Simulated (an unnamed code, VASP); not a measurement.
# One calculation of GeSO, two programs

The input POSCAR:

```
GeSO
1.0
    3.2212982950      0.0000000000      0.0000000000
   -1.6106491475      2.7897261567      0.0000000000
    0.0000000000      0.0000000000     28.6526853976
Ge O S
1 1 1
Direct
    0.0000000000      0.0000000000      0.3200102158
    0.3333333333      0.6666666667      0.3509595110
    0.6666666667      0.3333333333      0.2713503254
```

File INCAR.step1:

```
PREC = Accurate ; ENCUT = 520
ISMEAR = 0 ; SIGMA = 0.01
LREAL = False ; LASPH = True
NELM = 80 ; LDIPOL = True
IDIPOL = 3 ; DIPOL = 0.5 0.5 0.314
NBANDS = 20 ; GGA = PE
ALGO = Normal ; EDIFF = 1E-4
LWAVE = True ; LCHARG = False
```

File INCAR.step2:

```
PREC = Accurate ; ENCUT = 520
EDIFF = 1E-6 ; ISMEAR = 0
SIGMA = 0.01 ; LREAL = False
LASPH = True ; NELM = 80
ALGO = Normal ; ISIF = 2
LWAVE = False ; LCHARG = False
LDIPOL = True ; IDIPOL = 3
DIPOL = 0.5 0.5 0.314 ; METAGGA = R2SCAN
LMIXTAU = True ; NBANDS = 20
ISTART = 1
```

The input KPOINTS:

```
regular mesh
0
Gamma
  12 12 1
```

Input for the unnamed code:

```yaml
crystal:
  lattice:
    - [3.221298295, 0.0, 0.0]
    - [-1.6106491475, 2.7897261567, 0.0]
    - [0.0, 0.0, 28.6526853976]
  atoms:
    - { symbol: Ge, position: [0.0, 0.0, 0.3200102158] }
    - { symbol: O, position: [0.3333333333, 0.6666666667, 0.350959511] }
    - { symbol: S, position: [0.6666666667, 0.3333333333, 0.2713503254] }
  periodic: [true, true, false]
kpoints:
  mp_grid: { grid: [12, 12, 1] }
  band_path:
    path: [[0.0, 0.0, 0.0], [0.5, 0.0, 0.0], [0.3333333333, 0.3333333333, 0.0]]
    npoints: 1
hamiltonian:
  xc: r2scan
scf:
  occupations: { method: fixed }
  n_extra_bands: 4
output:
  forces: true
  stress: true
  eigenvalues: true
```

Change from the starting cell: hydrostatic strain +2.0%.

Alike in both runs: task single point; functional r2SCAN; k mesh 12 × 12 × 1; no spin polarisation.

|  | VASP | unnamed code |
| --- | --- | --- |
| version | VASP 6.6.1 | unnamed code |
| potentials or method | VASP PAW PBE potentials, release 64 (Ge_d, O, S) | plane waves, PAW |
| plane-wave cutoff (eV) | 520 | 500 |
| occupations | gaussian, width 0.01 eV | fixed |
| valence electrons in the cell | 26 | 26 |

|  | VASP | unnamed code | unnamed code less VASP |
| --- | --- | --- | --- |
| gap on the k mesh at the Fermi level (eV) | 1.17 | 1.19 | +0.014 |
| rms of the force components (eV/Å) | 0.012 | 0.002 | -0.0104 |

VASP's potentials were made for PBE, not for r2SCAN. Atom by atom the forces differ by 0.011 eV/Å (rms over components).

Run times:

|  | unnamed code | VASP |
| --- | --- | --- |
| wall time | 25 s | not given |
| run on | 4 threads | 1 core |
| processor | Intel Xeon at 2.5 GHz (Skylake/Cascade Lake) | Intel Xeon 6975P-C (Granite Rapids) |
| launch command | `dft run input.yaml --threads 4 --pin off --max-ram 5529MiB --backend cpu --events-out ev --progress --plain --runs-dir out` | `mpirun -np 1 vasp_std > vasp.out` |

Each run was timed once on a shared host, so it is rough. A time includes anything else that the run computed. The unnamed code was a development build. These times show the scale of the cost.
